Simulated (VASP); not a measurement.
# WS2 in VASP: notebook, part 2 of 2

VASP 6.6.1.

### Step 3. Single point, PBE

This run uses another cell than the first one.

File INCAR:

```
PREC = Accurate
ENCUT = 400
EDIFF = 1E-6
ISMEAR = 0
SIGMA = 0.02
LREAL = False
LASPH = True
NELM = 120
ALGO = Normal
ISIF = 2
LWAVE = False
LCHARG = False
LDIPOL = True
IDIPOL = 3
DIPOL = 0.5 0.5 0.500
GGA = PE
NBANDS = 20
GGA_COMPAT = False
NELMDL = -8
```

File KPOINTS:

```
regular mesh
0
Gamma
  9 9 1
```

File POSCAR:

```
WS2
1.0
    3.1875017560      0.0000000000      0.0000000000
   -1.5937508780      2.7604574950      0.0000000000
    0.0000000000      0.0000000000     26.2846812430
S W
2 1
Direct
    0.3333333333      0.6666666667      0.4402248672
    0.3333333333      0.6666666667      0.5597751328
    0.6666666667      0.3333333333      0.5000000000
```

Potentials or basis: VASP PAW PBE potentials, release 64 (S, W_sv).

The run is started by

```sh
$ cat potpaw_PBE.64/S/POTCAR potpaw_PBE.64/W_sv/POTCAR > POTCAR
$ mpirun -np 1 vasp_std > vasp.out
```

OUTCAR:

```text
PREC = Accurate
   ENCUT = 400
   EDIFF = 1E-6
   ISMEAR = 0
   LREAL = False
   LASPH = True
   NELM = 120
   ISIF = 2
   GGA = PE
   NELMDL = -8

 ion  position               nearest neighbor table
   1  0.333  0.667  0.440-   3 2.42   3 2.42   3 2.42
   2  0.333  0.667  0.560-   3 2.42   3 2.42   3 2.42
   3  0.667  0.333  0.500-   1 2.42   2 2.42   1 2.42   2 2.42   1 2.42   2 2.42

  LATTYP: Found a hexagonal cell.
 ALAT       =     3.1875017560
 C/A-ratio  =     8.2461699648

  Lattice vectors:

 A1 = (   3.1875017560,   0.0000000000,   0.0000000000)
 A2 = (  -1.5937508780,   2.7604574950,   0.0000000000)
 A3 = (   0.0000000000,   0.0000000000,  26.2846812430)

Analysis of symmetry for initial positions (statically):
=====================================================================
 Subroutine PRICEL returns:
 Original cell was already a primitive cell.

 Routine SETGRP: Setting up the symmetry group for a
 hexagonal supercell.

 Subroutine GETGRP returns: Found 12 space group operations
 (whereof 12 operations were pure point group operations)
 out of a pool of 24 trial point group operations.

The static configuration has the point symmetry D_3h.

Analysis of symmetry for dynamics (positions and initial velocities):
=====================================================================
 Subroutine PRICEL returns:
 Original cell was already a primitive cell.

 Routine SETGRP: Setting up the symmetry group for a
 hexagonal supercell.

 Subroutine GETGRP returns: Found 12 space group operations
 (whereof 12 operations were pure point group operations)
 out of a pool of 24 trial point group operations.

The dynamic configuration has the point symmetry D_3h.

 Subroutine INISYM returns: Found 12 space group operations
 (whereof 12 operations are pure point group operations),
 and found     1 'primitive' translations

----------------------------------------------------------------------------------------

                                     Primitive cell

  volume of cell :     231.2779

  direct lattice vectors                    reciprocal lattice vectors
     3.187501756  0.000000000  0.000000000     0.313725317  0.181129396  0.000000000
    -1.593750878  2.760457495  0.000000000     0.000000000  0.362258793  0.000000000
     0.000000000  0.000000000 26.284681243     0.000000000  0.000000000  0.038044973

  length of vectors
     3.187501756  3.187501756 26.284681243     0.362258793  0.362258793  0.038044973

  position of ions in fractional coordinates (direct lattice)
     0.333333333  0.666666667  0.440224867
     0.333333333  0.666666667  0.559775133
     0.666666667  0.333333333  0.500000000

  ion indices of the primitive-cell ions
   primitive index   ion index
                 1           1
                 2           2
                 3           3

----------------------------------------------------------------------------------------

 KPOINTS: regular mesh

Automatic generation of k-mesh.
 Grid dimensions read from file:
 generate k-points for:    9    9    1

[... 24 lines left out ...]
  0.444444  0.000000  0.000000      6.000000
  0.111111  0.111111  0.000000      6.000000
  0.222222  0.111111  0.000000     12.000000
  0.333333  0.111111  0.000000     12.000000
  0.444444  0.111111  0.000000      6.000000
  0.222222  0.222222  0.000000      6.000000
  0.333333  0.222222  0.000000     12.000000
  0.333333  0.333333  0.000000      2.000000
   k-points           NKPTS =     12   k-points in BZ     NKDIM =     12   number of bands    NBANDS=     20
   number of dos      NEDOS =    301   number of ions     NIONS =      3
   total plane-waves  NPLWV = 103680
   dimension x,y,z NGX =    24 NGY =   24 NGZ =  180
   dimension x,y,z NGXF=    48 NGYF=   48 NGZF=  360
   ions per type =               2   1
   NGX,Y,Z   is equivalent  to a cutoff of  12.52, 12.52, 11.38 a.u.
   NGXF,Y,Z  is equivalent  to a cutoff of  25.03, 25.03, 22.77 a.u.
 SYSTEM =  unknown system
   PREC   = accura    normal or accurate (medium, high low for compatibility)
   ISTART =      0    job   : 0-new  1-cont  2-samecut
   ICHARG =      2    charge: 1-file 2-atom 10-const
   ISPIN  =      1    spin polarized calculation?
   LNONCOLLINEAR =      F non collinear calculations
   LSORBIT =      F    spin-orbit coupling
   LASPH  =      T    aspherical Exc in radial PAW
   ENCUT  =  400.0 eV  29.40 Ry    5.42 a.u.   5.20  5.20 42.86*2*pi/ulx,y,z
   NELM   =    120;   NELMIN=  2; NELMDL= -8     # of ELM steps
   EDIFF  = 0.1E-05   stopping-criterion for ELM
   LREAL  =      F    real-space projection
   EDIFFG = 0.1E-04   stopping-criterion for IOM
   NSW    =      0    number of steps for IOM
   IBRION =     -1    ionic relax: 0-MD 1-quasi-New 2-CG
   NFREE  =      0    steps in history (QN), initial steepest desc. (CG)
   ISIF   =      2    stress and relaxation
   ISYM   =      2    0-nonsym 1-usesym 2-fastsym
   POTIM  = 0.5000    time-step for ionic-motion
   TEBEG  =    0.0;   TEEND  =   0.0 temperature during run
   PSTRESS=    0.0 pullay stress
   NELECT =      26.0000    total number of electrons
   NUPDOWN=      -1.0000    fix difference up-down
   EMIN   =  10.00;   EMAX   =-10.00  energy-range for DOS
   EFERMI =   0.00;   METHOD = LEGACY
   ISMEAR =     0;   SIGMA  =   0.02  broadening in eV -4-tet -1-fermi 0-gaus
   EFERMI_NEDOS =   21; number of points for ismear=-14 and -15
   IALGO  =     38    algorithm
   IMIX   =      4    mixing-type and parameters
     AMIX     =   0.40;   BMIX     =  1.00
     AMIX_MAG =   1.60;   BMIX_MAG =  1.00
  volume/ion in A,a.u.               =      77.09       520.25
  Fermi-wavevector in a.u.,A,eV,Ry     =   0.790111  1.493092  8.493773  0.624275
  Thomas-Fermi vector in A             =   1.895387
   LORBIT       =      0    0 simple, 1 ext, 2 COOP (PROOUT), +10 PAW based schemes
   GGA     = PE    functional components
   LHFCALC =     F    Hartree Fock is set to
   AEXX    =    0.0000 exact exchange contribution
   IVDW    =     0    specifies the selected vdW correction
   LEPSILON=     F    determine dielectric tensor
   LRPA    =     F    only Hartree local field effects (RPA)
 non-spin polarized calculation
 Gauss-broadening in eV      SIGMA  =   0.02
  energy-cutoff  :      400.00
  volume of cell :      231.28
 maximum number of plane-waves:      4237
 NGX is ok and might be reduce to    24

 dipolmoment           0.000000      0.000000      0.000000 electrons x Angstroem

 number of electron      26.0000010 magnetization

 dipolmoment           0.000000      0.000000     -0.000000 electrons x Angstroem

 Free energy of the ion-electron system (eV)
  ---------------------------------------------------
  ext. energy  EPLUGINS =         0.00000000
  ---------------------------------------------------
  free energy    TOTEN  =       -23.67303056 eV

  energy without entropy =      -23.67303056  energy(sigma->0) =      -23.67303056

 E-fermi :  -2.6842     XC(G=0):  -2.9494

 val. band max:       -2.8010244948   @ k =   0.3333   0.3333   0.0000
 cond. band min:      -0.9887549028   @ k =   0.3333   0.3333   0.0000
 fundamental gap:      1.8122695920
 Fermi energy:        -2.6842397275

 k-point     1 :       0.0000    0.0000    0.0000
  band No.  band energies     occupation
      1     -76.8446      2.00000
      2     -41.0721      2.00000
      3     -40.9275      2.00000
      4     -40.9275      2.00000
      5     -17.5196      2.00000
      6     -15.9054      2.00000
[... 265 lines left out ...]
     19       4.2731      0.00000
     20       6.5207      0.00000

------------------------ aborting loop because EDIFF is reached ----------------------------------------

 vacuum level on the upper side and lower side of the slab       (xc-potential included)        -0.008        -0.008

  FORCE on cell =-STRESS in cart. coord.  units (eV):
  Direction    XX          YY          ZZ          XY          YZ          ZX
  --------------------------------------------------------------------------------------
  -------------------------------------------------------------------------------------
  Total       -0.0124685     -0.0124685     -0.0135399      0.0000000      0.0000000      0.0000000
  in kB       -0.0863757     -0.0863757     -0.0937973      0.0000000      0.0000000      0.0000000
  external PRESSURE =      -0.0888495 kB  Pullay stress =       0.0000000 kB

 VOLUME and BASIS-vectors are now :
 -----------------------------------------------------------------------------
  energy-cutoff  :      400.00
  volume of cell :      231.28
      direct lattice vectors                 reciprocal lattice vectors
     3.187501756  0.000000000  0.000000000     0.313725317  0.181129396  0.000000000
    -1.593750878  2.760457495  0.000000000     0.000000000  0.362258793  0.000000000
     0.000000000  0.000000000 26.284681243     0.000000000  0.000000000  0.038044973

 POSITION                                       TOTAL-FORCE (eV/Angst)
 -----------------------------------------------------------------------------------
     -0.00000      1.84030     11.57117         0.000000     -0.000000     -0.004134
     -0.00000      1.84030     14.71351        -0.000000      0.000000      0.004134
      1.59375      0.92015     13.14234        -0.000000      0.000000      0.000000
 -----------------------------------------------------------------------------------
    total drift:                                0.000000     -0.000000      0.000000

  FREE ENERGIE OF THE ION-ELECTRON SYSTEM (eV)
  ---------------------------------------------------
  free  energy   TOTEN  =       -23.6730305649 eV

  energy  without entropy=      -23.6730305649  energy(sigma->0) =      -23.67303056

 vacuum level on the upper side and lower side of the slab         2.877         2.877
```

Run time: 80 s. Hardware: 1 thread of Intel Xeon 8481C, shared host; peak memory 0.31 GiB.

What came out:

```yaml
Free_energy: -23.6730 eV
Largest_force: 0.004 eV/Å
Band_gap_on_the_k_mesh: 1.81 eV
```

Forces in eV/Å, atoms in the order of the input:
```
S    0.000  0.000 -0.004
S    0.000  0.000  0.004
W    0.000  0.000  0.000
```

Caveat: spin-orbit coupling is left out, which moves the levels of the heavy elements.

### Step 4. Single point, PBE

INCAR is that of step 3.

File KPOINTS:

```
regular mesh
0
Gamma
  12 12 1
```

File POSCAR:

```
WS2
1.0
    3.1800000000      0.0000000000      0.0000000000
   -1.5900000000      2.7539607840      0.0000000000
    0.0000000000      0.0000000000     26.2952357800
S W
2 1
Direct
    0.3333333333      0.6666666667      0.4401485137
    0.3333333333      0.6666666667      0.5598514863
    0.6666666667      0.3333333333      0.5000000000
```

The run is started by

```sh
$ cat potpaw_PBE.64/S/POTCAR potpaw_PBE.64/W_sv/POTCAR > POTCAR
$ mpirun -np 1 vasp_std > vasp.out
```

It took 94 s on 1 thread of Intel Xeon 8481C, shared host; peak memory 0.32 GiB.

Results (log left out):

| Quantity | Value |
| --- | --- |
| Free energy | -23.6726 eV |
| Largest force | 0.004 eV/Å |
| Band gap on the k mesh | 1.84 eV |

Forces in eV/Å, atoms in the order of the input:
```
S    0.000  0.000 -0.004
S    0.000  0.000  0.004
W    0.000  0.000  0.000
```

Levels at points of the mesh, in eV from the valence-band top:
| k point | band 9 | band 10 | band 11 | band 12 | band 13 | band 14 | band 15 | band 16 | band 17 | band 18 |
| --- | --- | --- | --- | --- | --- | --- | --- | --- | --- | --- |
| (0.00, 0.00, 0.00) | -2.82 | -2.14 | -1.60 | -1.60 | -0.08 | 2.89 | 2.89 | 3.03 | 3.03 | 4.97 |
| (0.50, 0.00, 0.00) | -4.42 | -3.39 | -2.16 | -1.26 | -0.94 | 2.87 | 3.30 | 4.04 | 4.70 | 5.11 |

Caveat: spin-orbit coupling is left out, which moves the levels of the heavy elements.

### Step 5. Single point, PBEsol

This run uses another cell than the first one.

File INCAR:

```
SYSTEM = WS2
PREC = Accurate
ENCUT = 400
EDIFF = 1E-6
ISMEAR = 0
SIGMA = 0.02
LREAL = .FALSE.
LASPH = .TRUE.
NELM = 120
ALGO = Normal
ISIF = 2
LWAVE = .FALSE.
LCHARG = .FALSE.
LDIPOL = .TRUE.
IDIPOL = 3
DIPOL = 0.5 0.5 0.500
GGA = PS
NBANDS = 20
GGA_COMPAT = .FALSE.
NELMDL = -8
```

File KPOINTS:

```
regular mesh
0
G
  12 12 1
  0 0 0
```

File POSCAR:

```
WS2
1.0
    3.1875017560      0.0000000000      0.0000000000
   -1.5937508780      2.7604574950      0.0000000000
    0.0000000000      0.0000000000     26.2846812430
S W
2 1
Direct
    0.3333333333      0.6666666667      0.4402248672
    0.3333333333      0.6666666667      0.5597751328
    0.6666666667      0.3333333333      0.5000000000
```

Potentials or basis: VASP PAW PBE potentials, release 64 (S, W_sv).

The run is started by

```sh
$ cat potpaw_PBE.64/S/POTCAR potpaw_PBE.64/W_sv/POTCAR > POTCAR
$ mpirun -np 1 vasp_std > vasp.out
```

OUTCAR:

```text
SYSTEM = WS2
   PREC = Accurate
   ENCUT = 400
   EDIFF = 1E-6
   ISMEAR = 0
   LREAL = .FALSE.
   LASPH = .TRUE.
   NELM = 120
   ISIF = 2
   GGA = PS
   NELMDL = -8

 ion  position               nearest neighbor table
   1  0.333  0.667  0.440-   3 2.42   3 2.42   3 2.42
   2  0.333  0.667  0.560-   3 2.42   3 2.42   3 2.42
   3  0.667  0.333  0.500-   1 2.42   2 2.42   1 2.42   2 2.42   1 2.42   2 2.42

  LATTYP: Found a hexagonal cell.
 ALAT       =     3.1875017560
[... 632 lines left out ...]
  Direction    XX          YY          ZZ          XY          YZ          ZX
  --------------------------------------------------------------------------------------
  -------------------------------------------------------------------------------------
  Total       -1.6780812     -1.6780812     -1.1574287      0.0000000      0.0000000      0.0000000
  in kB      -11.6249030    -11.6249030     -8.0180845      0.0000000      0.0000000      0.0000000
  external PRESSURE =     -10.4226302 kB  Pullay stress =       0.0000000 kB

 VOLUME and BASIS-vectors are now :
 -----------------------------------------------------------------------------
  energy-cutoff  :      400.00
  volume of cell :      231.28
      direct lattice vectors                 reciprocal lattice vectors
     3.187501756  0.000000000  0.000000000     0.313725317  0.181129396  0.000000000
    -1.593750878  2.760457495  0.000000000     0.000000000  0.362258793  0.000000000
     0.000000000  0.000000000 26.284681243     0.000000000  0.000000000  0.038044973

 POSITION                                       TOTAL-FORCE (eV/Angst)
 -----------------------------------------------------------------------------------
     -0.00000      1.84030     11.57117        -0.000000      0.000000      0.360341
     -0.00000      1.84030     14.71351        -0.000000      0.000000     -0.360341
      1.59375      0.92015     13.14234         0.000000      0.000000      0.000000
 -----------------------------------------------------------------------------------
    total drift:                                0.000000     -0.000000      0.000000

  FREE ENERGIE OF THE ION-ELECTRON SYSTEM (eV)
  ---------------------------------------------------
  free  energy   TOTEN  =       -25.2248471798 eV

  energy  without entropy=      -25.2248471798  energy(sigma->0) =      -25.22484718

 vacuum level on the upper side and lower side of the slab         2.867         2.867
```

It took 1.7 min on 1 thread of Intel Xeon (Emerald Rapids), shared host; peak memory 0.32 GiB.

Results:

- Free energy: -25.2248 eV
- Largest force: 0.360 eV/Å
- Band gap on the k mesh: 1.80 eV

Forces on the atoms (eV/Å):
```
S    0.000  0.000  0.360
S    0.000  0.000 -0.360
W    0.000  0.000  0.000
```

Levels at points of the mesh, in eV from the valence-band top:
```
           k point  band 9  band 10  band 11  band 12  band 13  band 14  band 15  band 16  band 17  band 18
(0.00, 0.00, 0.00)   -2.83    -2.09    -1.60    -1.60    -0.04     2.88     2.88     3.04     3.04     4.99
(0.50, 0.00, 0.00)   -4.41    -3.38    -2.12    -1.25    -0.93     2.83     3.28     4.02     4.71     5.05
```

Caveat: the PAW data sets were made with another functional, which shifts forces and pressure a little; spin-orbit coupling is left out, which moves the levels of the heavy elements.

### Step 6. Single point, PBE

This run uses another cell than the first one.

File INCAR:

```
SYSTEM = WS2
PREC = Accurate ; ENCUT = 400
EDIFF = 1E-6 ; ISMEAR = 0
SIGMA = 0.02 ; LREAL = .FALSE.
LASPH = .TRUE. ; NELM = 120
ALGO = Normal ; ISIF = 2
LWAVE = .FALSE. ; LCHARG = .FALSE.
LDIPOL = .TRUE. ; IDIPOL = 3
DIPOL = 0.5 0.5 0.500 ; GGA = PE
NBANDS = 20 ; GGA_COMPAT = .FALSE.
NELMDL = -8
```

File KPOINTS:

```
Automatic mesh
0
G
  12 12 1
  0 0 0
```

File POSCAR:

```
WS2
1.0
    3.1596461870      0.0000000000      0.0000000000
   -1.5798230940      2.7363338650      0.0000000000
    0.0000000000      0.0000000000     26.3043173890
S W
2 1
Direct
    0.3333333333      0.6666666667      0.4400828646
    0.3333333333      0.6666666667      0.5599171354
    0.6666666667      0.3333333333      0.5000000000
```

Potentials or basis: VASP PAW PBE potentials, release 64 (S, W_sv).

The run is started by

```sh
$ cat potpaw_PBE.64/S/POTCAR potpaw_PBE.64/W_sv/POTCAR > POTCAR
$ mpirun -np 1 vasp_std > vasp.out
```

Wall time 97 s (1 thread of Intel Xeon 8481C, shared host); peak memory 0.32 GiB.

Results (log left out):

```yaml
Free_energy: -23.6649 eV
Largest_force: 0.103 eV/Å
Band_gap_on_the_k_mesh: 1.92 eV
```

Forces on the atoms (eV/Å):
```
S    0.000  0.000 -0.103
S    0.000  0.000  0.103
W    0.000  0.000  0.000
```

Levels at points of the mesh, in eV from the valence-band top:
```
           k point  band 9  band 10  band 11  band 12  band 13  band 14  band 15  band 16  band 17  band 18
(0.00, 0.00, 0.00)   -2.81    -2.21    -1.57    -1.57    -0.14     2.94     2.94     3.07     3.07     5.01
(0.50, 0.00, 0.00)   -4.47    -3.40    -2.22    -1.22    -0.96     2.95     3.37     4.06     4.75     5.17
```

Caveat: spin-orbit coupling is left out, which moves the levels of the heavy elements.

### Step 7. Summary

```tsv
level	cell	k mesh	smearing	gap on the mesh (eV)	largest force (eV/Å)
PBE	a = 3.180, b = 3.180, c = 26.250 Å, angles 90.0, 90.0, 120.0°, 3 atoms, atomic positions A	12 × 12 × 1	gaussian 0.05 eV	1.82	0.23
PBE	a = 3.188, b = 3.188, c = 26.285 Å, angles 90.0, 90.0, 120.0°, 3 atoms, atomic positions B	9 × 9 × 1	gaussian 0.02 eV	1.81	-
PBE	a = 3.180, b = 3.180, c = 26.295 Å, angles 90.0, 90.0, 120.0°, 3 atoms, atomic positions C	12 × 12 × 1	gaussian 0.02 eV	1.84	-
PBEsol	a = 3.188, b = 3.188, c = 26.285 Å, angles 90.0, 90.0, 120.0°, 3 atoms, atomic positions B	12 × 12 × 1	gaussian 0.02 eV	1.80	0.36
PBE	a = 3.160, b = 3.160, c = 26.304 Å, angles 90.0, 90.0, 120.0°, 3 atoms, atomic positions D	12 × 12 × 1	gaussian 0.02 eV	1.92	0.10
```

Alike in all rows: task single point; potentials or basis VASP PAW PBE potentials, release 64 (S, W_sv); no spin polarisation; cutoff (eV) 400.

Caveats: spin-orbit coupling is left out, which moves the levels of the heavy elements; the PAW data sets were made with another functional, which shifts forces and pressure a little (at least some runs).

Absolute energies hang on the potentials; compare differences alone.
